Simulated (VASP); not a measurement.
# SiGe2 (Fm-3m) in VASP: notebook, part 2 of 2

VASP 6.6.1. Earlier steps stand in the parts before.

**3. Relaxation of cell and atoms, PBE**

This run uses another cell than the first one, of 16.12 Å³/atom.

Input file INCAR:

```
ALGO = Normal
EDIFF = 1E-7
EDIFFG = -0.05
ENCUT = 600
GGA = PE
IBRION = 2
ISIF = 3
ISMEAR = 0
LASPH = T
LCHARG = F
LREAL = F
LWAVE = F
NELM = 100
NSW = 100
PREC = Accurate
SIGMA = 0.1
```

Input file KPOINTS:

```
k-points
0
Gamma
  6 6 6
```

Input file POSCAR:

```
SiGe2
1.0
    0.0000000000      2.8914167062      2.8914167062
    2.8914167062      0.0000000000      2.8914167062
    2.8914167062      2.8914167062      0.0000000000
Si Ge
1 2
Direct
    0.0000000000      0.0000000000      0.0000000000
    0.7500000000      0.7500000000      0.7500000000
    0.2500000000      0.2500000000      0.2500000000
```

Potentials or basis: VASP PAW PBE potentials, release 64 (Si, Ge_d).

Command:

```console
> cat potpaw_PBE.64/Si/POTCAR potpaw_PBE.64/Ge_d/POTCAR > POTCAR
> mpirun -np 1 vasp_std > vasp.out
```

OUTCAR:

```text
EDIFF = 1E-7
   EDIFFG = -0.05
   ENCUT = 600
   GGA = PE
   IBRION = 2
   ISIF = 3
   ISMEAR = 0
   LASPH = T
   LREAL = F
   NELM = 100
   NSW = 100
   PREC = Accurate

 ion  position               nearest neighbor table
   1  0.000  0.000  0.000-   2 2.50   3 2.50   2 2.50   2 2.50   2 2.50   3 2.50   3 2.50   3 2.50

   2  0.750  0.750  0.750-   1 2.50   1 2.50   1 2.50   1 2.50   3 2.89   3 2.89   3 2.89   3 2.89
                             3 2.89   3 2.89
   3  0.250  0.250  0.250-   1 2.50   1 2.50   1 2.50   1 2.50   2 2.89   2 2.89   2 2.89   2 2.89
                             2 2.89   2 2.89

  LATTYP: Found a face centered cubic cell.
 ALAT       =     5.7828334124

  Lattice vectors:

 A1 = (   0.0000000000,   2.8914167062,   2.8914167062)
 A2 = (   2.8914167062,   0.0000000000,   2.8914167062)
 A3 = (   2.8914167062,   2.8914167062,   0.0000000000)

Analysis of symmetry for initial positions (statically):
=====================================================================
 Subroutine PRICEL returns:
 Original cell was already a primitive cell.

 Routine SETGRP: Setting up the symmetry group for a
 face centered cubic supercell.

 Subroutine GETGRP returns: Found 48 space group operations
 (whereof 48 operations were pure point group operations)
 out of a pool of 48 trial point group operations.

The static configuration has the point symmetry O_h .

Analysis of symmetry for dynamics (positions and initial velocities):
=====================================================================
 Subroutine PRICEL returns:
 Original cell was already a primitive cell.

 Routine SETGRP: Setting up the symmetry group for a
 face centered cubic supercell.

 Subroutine GETGRP returns: Found 48 space group operations
 (whereof 48 operations were pure point group operations)
 out of a pool of 48 trial point group operations.

The dynamic configuration has the point symmetry O_h .

 Subroutine INISYM returns: Found 48 space group operations
 (whereof 48 operations are pure point group operations),
 and found     1 'primitive' translations

[... 99 lines left out ...]
   NUPDOWN=      -1.0000    fix difference up-down
   EMIN   =  10.00;   EMAX   =-10.00  energy-range for DOS
   EFERMI =   0.00;   METHOD = LEGACY
   ISMEAR =     0;   SIGMA  =   0.10  broadening in eV -4-tet -1-fermi 0-gaus
   EFERMI_NEDOS =   21; number of points for ismear=-14 and -15
   IALGO  =     38    algorithm
   IMIX   =      4    mixing-type and parameters
     AMIX     =   0.40;   BMIX     =  1.00
     AMIX_MAG =   1.60;   BMIX_MAG =  1.00
  volume/ion in A,a.u.               =      16.12       108.75
  Fermi-wavevector in a.u.,A,eV,Ry     =   1.426716  2.696102 27.694904  2.035518
  Thomas-Fermi vector in A             =   2.546963
   LORBIT       =      0    0 simple, 1 ext, 2 COOP (PROOUT), +10 PAW based schemes
   GGA     = PE    functional components
   LHFCALC =     F    Hartree Fock is set to
   AEXX    =    0.0000 exact exchange contribution
   IVDW    =     0    specifies the selected vdW correction
   LEPSILON=     F    determine dielectric tensor
   LRPA    =     F    only Hartree local field effects (RPA)
 conjugate gradient relaxation of ions
 non-spin polarized calculation
 Gauss-broadening in eV      SIGMA  =   0.10
  energy-cutoff  :      600.00
  volume of cell :       48.35
 maximum number of plane-waves:      1639
 NGX is ok and might be reduce to    36

--------------------------------------- Ionic step        1  -------------------------------------------

 number of electron      32.0000004 magnetization

 Free energy of the ion-electron system (eV)
  ---------------------------------------------------
  ext. energy  EPLUGINS =         0.00000000
  ---------------------------------------------------
  free energy    TOTEN  =       -12.59711138 eV

  energy without entropy =      -12.58994156  energy(sigma->0) =      -12.59352647

------------------------ aborting loop because EDIFF is reached ----------------------------------------

  FORCE on cell =-STRESS in cart. coord.  units (eV):
  Direction    XX          YY          ZZ          XY          YZ          ZX
  --------------------------------------------------------------------------------------
  -------------------------------------------------------------------------------------
  Total        6.2529594      6.2529594      6.2529594     -0.0000000     -0.0000000      0.0000000
  in kB      207.2211765    207.2211765    207.2211765     -0.0000000     -0.0000000      0.0000000
  external PRESSURE =     207.2211765 kB  Pullay stress =       0.0000000 kB
[... 61 lines left out ...]
--------------------------------------- Ionic step        3  -------------------------------------------

 number of electron      31.9999984 magnetization

 Free energy of the ion-electron system (eV)
  ---------------------------------------------------
  ext. energy  EPLUGINS =         0.00000000
  ---------------------------------------------------
  free energy    TOTEN  =       -13.24548165 eV

  energy without entropy =      -13.23168923  energy(sigma->0) =      -13.23858544

 E-fermi :   6.0532     XC(G=0): -10.3841

 val. band max:        6.0473969718   @ k =   0.3333   0.1667   0.0000
 cond. band min:       6.0636106426   @ k =   0.3333   0.0000   0.0000
 fundamental gap:      0.0162136707
 Fermi energy:         6.0531743912

 k-point     1 :       0.0000    0.0000    0.0000
  band No.  band energies     occupation
      1     -18.5665      2.00000
      2     -18.5665      2.00000
      3     -18.5457      2.00000
      4     -18.5457      2.00000
      5     -18.5457      2.00000
      6     -18.5016      2.00000
[... 387 lines left out ...]
  FREE ENERGIE OF THE ION-ELECTRON SYSTEM (eV)
  ---------------------------------------------------
  free  energy   TOTEN  =       -13.2454816503 eV

  energy  without entropy=      -13.2316892300  energy(sigma->0) =      -13.23858544

 reached required accuracy - stopping structural energy minimisation
```

It took 54 s on 1 thread of Intel Xeon Platinum 8375C at 2.90GHz (Ice Lake), shared host; peak memory 0.22 GiB.

What came out:

* Free energy: -13.2455 eV
* Relaxed volume: 20.13 Å³/atom
* Relaxed cell: a = 4.404 Å, b = 4.404 Å, c = 4.404 Å, α = 60.00°, β = 60.00°, γ = 60.00°
* Space group after relaxing (to 0.1 Å): Fm-3m (No. 225)
* Energy gained by relaxing: 216.1 meV/atom
* Ionic steps: 3
* Pressure after relaxing: 0.1 GPa
* Band gap on the k mesh: zero (bands 16 and 17 overlap by 1.77 eV)

Step by step:
| step | energy change (eV) | largest force (eV/Å) | pressure (GPa) | volume (Å³) |
| --- | --- | --- | --- | --- |
| 1 | 0.0000 | 0.0000 | 20.72 | 48.35 |
| 2 | -0.6096 | 0.0000 | -3.05 | 64.45 |
| 3 | -0.6484 | 0.0000 | 0.12 | 60.38 |

Final structure:
```yaml
crystal:
  lattice:
    - [0.00000, 3.11381, 3.11381]
    - [3.11381, 0.00000, 3.11381]
    - [3.11381, 3.11381, 0.00000]
  atoms:
    - { symbol: Si, position: [0.00000, 0.00000, 0.00000] }
    - { symbol: Ge, position: [0.75000, 0.75000, 0.75000] }
    - { symbol: Ge, position: [0.25000, 0.25000, 0.25000] }
```

Levels at points of the mesh, in eV from the Fermi level:
```tsv
k point	band 14	band 15	band 16	band 17	band 18	band 19
(0.00, 0.00, 0.00)	-1.45	-1.45	-1.24	-0.91	-0.91	-0.91
(0.50, 0.00, 0.00)	-2.62	-2.62	-0.53	-0.53	0.13	5.15
(0.50, 0.50, 0.00)	-4.49	-4.49	-1.07	4.24	4.24	4.99
```

Caveat: the volume moved by over 15 % at a fixed basis, so the end points are rough.

**4. Single point, PBE**

This run uses another cell than the first one, of 20.06 Å³/atom.

Input file INCAR:

```
  PREC = Accurate
  ENCUT = 520
  EDIFF = 1E-6
  ISMEAR = -1
  SIGMA = 0.15
  LREAL = False
  LASPH = True
  NELM = 60
  ALGO = Normal
  ISIF = 2
  LWAVE = False
  LCHARG = False
  GGA = PE
  NBANDS = 23
```

Input file KPOINTS:

```
Automatic mesh
0
Gamma
  12 12 12
```

Input file POSCAR:

```
SiGe2
1.0
    0.0000000000      3.1101384213      3.1101384213
    3.1101384213      0.0000000000      3.1101384213
    3.1101384213      3.1101384213      0.0000000000
Si Ge
1 2
Direct
    0.0000000000      0.0000000000      0.0000000000
    0.7500000000      0.7500000000      0.7500000000
    0.2500000000      0.2500000000      0.2500000000
```

Potentials or basis: VASP PAW PBE potentials, release 64 (Si, Ge_d).

Command:

```console
> cat potpaw_PBE.64/Si/POTCAR potpaw_PBE.64/Ge_d/POTCAR > POTCAR
> mpirun -np 1 vasp_std > vasp.out
```

OUTCAR:

```text
PREC = Accurate
   ENCUT = 520
   EDIFF = 1E-6
   ISMEAR = -1
   LREAL = False
   LASPH = True
   NELM = 60
   ISIF = 2
   GGA = PE

 ion  position               nearest neighbor table
   1  0.000  0.000  0.000-   2 2.69   2 2.69   2 2.69   3 2.69   3 2.69   3 2.69   3 2.69   2 2.69

   2  0.750  0.750  0.750-   1 2.69   1 2.69   1 2.69   1 2.69
   3  0.250  0.250  0.250-   1 2.69   1 2.69   1 2.69   1 2.69

  LATTYP: Found a face centered cubic cell.
 ALAT       =     6.2202768426

  Lattice vectors:

 A1 = (   0.0000000000,   3.1101384213,   3.1101384213)
 A2 = (   3.1101384213,   0.0000000000,   3.1101384213)
 A3 = (   3.1101384213,   3.1101384213,   0.0000000000)

Analysis of symmetry for initial positions (statically):
=====================================================================
 Subroutine PRICEL returns:
 Original cell was already a primitive cell.

 Routine SETGRP: Setting up the symmetry group for a
 face centered cubic supercell.

 Subroutine GETGRP returns: Found 48 space group operations
 (whereof 48 operations were pure point group operations)
 out of a pool of 48 trial point group operations.

[... 158 lines left out ...]
  ext. energy  EPLUGINS =         0.00000000
  ---------------------------------------------------
  free energy    TOTEN  =       -13.34141123 eV

  energy without entropy =      -13.23354405  energy(sigma->0) =      -13.28747764

 E-fermi :   6.2189     XC(G=0): -10.4045

 val. band max:        6.2109774398   @ k =   0.4167   0.0000   0.0000
 cond. band min:       6.2288994581   @ k =   0.5000   0.0000   0.0000
 fundamental gap:      0.0179220182
 Fermi energy:         6.2189194615

 k-point     1 :       0.0000    0.0000    0.0000
  band No.  band energies     occupation
      1     -18.5285      2.00000
      2     -18.5285      2.00000
      3     -18.5077      2.00000
      4     -18.5077      2.00000
      5     -18.5077      2.00000
      6     -18.4630      2.00000
[... 613 lines left out ...]
     22      13.5339      0.00000
     23      15.0094      0.00000

 [... further k-points ...]
[... 5 lines left out ...]
  --------------------------------------------------------------------------------------
  -------------------------------------------------------------------------------------
  Total       -0.0539691     -0.0539691     -0.0539691     -0.0000000      0.0000000      0.0000000
  in kB       -1.4370981     -1.4370981     -1.4370981     -0.0000000      0.0000000      0.0000000
  external PRESSURE =      -1.4370981 kB  Pullay stress =       0.0000000 kB

 VOLUME and BASIS-vectors are now :
 -----------------------------------------------------------------------------
  energy-cutoff  :      520.00
  volume of cell :       60.17
      direct lattice vectors                 reciprocal lattice vectors
     0.000000000  3.110138421  3.110138421    -0.160764549  0.160764549  0.160764549
     3.110138421  0.000000000  3.110138421     0.160764549 -0.160764549  0.160764549
     3.110138421  3.110138421  0.000000000     0.160764549  0.160764549 -0.160764549

 POSITION                                       TOTAL-FORCE (eV/Angst)
 -----------------------------------------------------------------------------------
      0.00000      0.00000      0.00000         0.000000      0.000000      0.000000
      4.66521      4.66521      4.66521         0.000000      0.000000      0.000000
      1.55507      1.55507      1.55507        -0.000000     -0.000000     -0.000000
 -----------------------------------------------------------------------------------
    total drift:                                0.000000      0.000000      0.000000

  FREE ENERGIE OF THE ION-ELECTRON SYSTEM (eV)
  ---------------------------------------------------
  free  energy   TOTEN  =       -13.3414112319 eV

  energy  without entropy=      -13.2335440491  energy(sigma->0) =      -13.28747764
```

stdout:

```text
POSCAR found type information on POSCAR SiGe
 POSCAR found :  2 types and       3 ions
 scaLAPACK will be used
 LDA part: xc-table for (Slater+PW92), standard interpolation
 POSCAR, INCAR and KPOINTS ok, starting setup
 FFT: planning ... GRIDC
 FFT: planning ... GRID_SOFT
 FFT: planning ... GRID
 WAVECAR not read
 entering main loop
```

Run time: 89 s. Hardware: 1 thread of Intel Xeon Platinum 8375C at 2.90GHz (Ice Lake), shared host; peak memory 0.25 GiB.

What came out:

- Free energy: -13.3414 eV
- Pressure: -0.1 GPa
- Band gap on the k mesh: zero (bands 16 and 17 overlap by 2.09 eV)

Levels at points of the mesh, in eV from the Fermi level:
```tsv
k point	band 14	band 15	band 16	band 17	band 18	band 19
(0.00, 0.00, 0.00)	-1.59	-1.59	-1.37	-1.06	-1.06	-1.06
(0.50, 0.00, 0.00)	-2.77	-2.77	-0.67	-0.67	0.01	5.04
(0.50, 0.50, 0.00)	-4.64	-4.64	-1.21	4.12	4.12	4.87
```

**5. Relaxation of cell and atoms, PBE**

This run uses another cell than the first one, of 20.06 Å³/atom.

Input file INCAR:

```
PREC     = Accurate       # precision mode
ENCUT    = 600            # plane-wave cutoff, eV
EDIFF    = 1E-6           # SCF threshold, eV
ISMEAR   = -1             # smearing method
SIGMA    = 0.15           # smearing width, eV
LREAL    = F              # projectors in reciprocal space
LASPH    = T              # aspherical terms in the spheres
NELM     = 100            # most SCF steps
ALGO     = Normal         # electronic algorithm
ISIF     = 3              # what is computed and relaxed
LWAVE    = F              # write WAVECAR
LCHARG   = F              # write CHGCAR
GGA      = PE             # functional
IBRION   = 2              # ionic algorithm
NSW      = 80             # ionic steps
EDIFFG   = -0.001         # ionic threshold
```

Input file KPOINTS:

```
regular mesh
0
Gamma
  12 12 12
```

Input file POSCAR:

```
SiGe2
1.0
    0.0000000000      3.1103533917      3.1103533917
    3.1103533917      0.0000000000      3.1103533917
    3.1103533917      3.1103533917      0.0000000000
Si Ge
1 2
Direct
    0.0000000000      0.0000000000      0.0000000000
    0.7500000000      0.7500000000      0.7500000000
    0.2500000000      0.2500000000      0.2500000000
```

Command:

```console
> cat potpaw_PBE.64/Si/POTCAR potpaw_PBE.64/Ge_d/POTCAR > POTCAR
> mpirun -np 1 vasp_std > vasp.out
```

Run time: 2.6 min. Hardware: 1 thread of Intel Xeon Platinum 8375C at 2.90GHz (Ice Lake), shared host; peak memory 0.27 GiB.

Results (log left out):

```yaml
Free_energy: -13.3416 eV
Relaxed_volume: 20.05 Å³/atom
Relaxed_cell: a = 4.398 Å, b = 4.398 Å, c = 4.398 Å, α = 60.00°, β = 60.00°, γ = 60.00°
Space_group_after_relaxing_to_0.1_Å: Fm-3m (No. 225)
Ionic_steps: 4
Pressure_after_relaxing: 0.0 GPa
Band_gap_on_the_k_mesh: zero (bands 16 and 17 overlap by 2.09 eV)
```

Final structure:
```
Si Ge
1.0
     0.00000    3.10999    3.10999
     3.10999    0.00000    3.10999
     3.10999    3.10999    0.00000
Si Ge
1 2
Direct
  0.00000 0.00000 0.00000
  0.75000 0.75000 0.75000
  0.25000 0.25000 0.25000
```

Levels at points of the mesh, in eV from the Fermi level:
```
           k point  band 13  band 14  band 15  band 16  band 17  band 18  band 19  band 20
(0.00, 0.00, 0.00)    -1.59    -1.59    -1.59    -1.37    -1.06    -1.06    -1.06     4.04
(0.50, 0.00, 0.00)    -4.41    -2.77    -2.77    -0.67    -0.67     0.01     5.04     5.70
(0.50, 0.50, 0.00)    -7.08    -4.64    -4.64    -1.21     4.12     4.12     4.87     6.37
```

**6. Summary**

| task | cell | k mesh | cutoff (eV) | smearing | gap on the mesh (eV) | pressure (GPa) | relaxed volume (Å³/atom) |
| --- | --- | --- | --- | --- | --- | --- | --- |
| single point | a = 4.394 Å, angles 60.0°, 3 atoms | 6 × 6 × 6 | 520 | gaussian 0.1 eV | none | 0.5 | - |
| relaxation of cell and atoms | relaxed from a = 4.089 Å, angles 60.0°, 3 atoms | 6 × 6 × 6 | 600 | gaussian 0.1 eV | none | 0.1 | 20.13 |
| single point | a = 4.398 Å, angles 60.0°, 3 atoms | 12 × 12 × 12 | 520 | fermi-dirac 0.15 eV | none | -0.1 | - |
| relaxation of cell and atoms | relaxed from a = 4.399 Å, angles 60.0°, 3 atoms | 12 × 12 × 12 | 600 | fermi-dirac 0.15 eV | none | 0.0 | 20.05 |

Alike in all rows: level PBE; potentials or basis VASP PAW PBE potentials, release 64 (Si, Ge_d); no spin polarisation.

Caveats: the volume moved by over 15 % at a fixed basis, so the end points are rough (at least some runs).

Total energies depend on the potentials used, so only differences within one code and one set of settings carry meaning.

The gap in the log of VASP goes by the Fermi energy; the results here count the filled bands.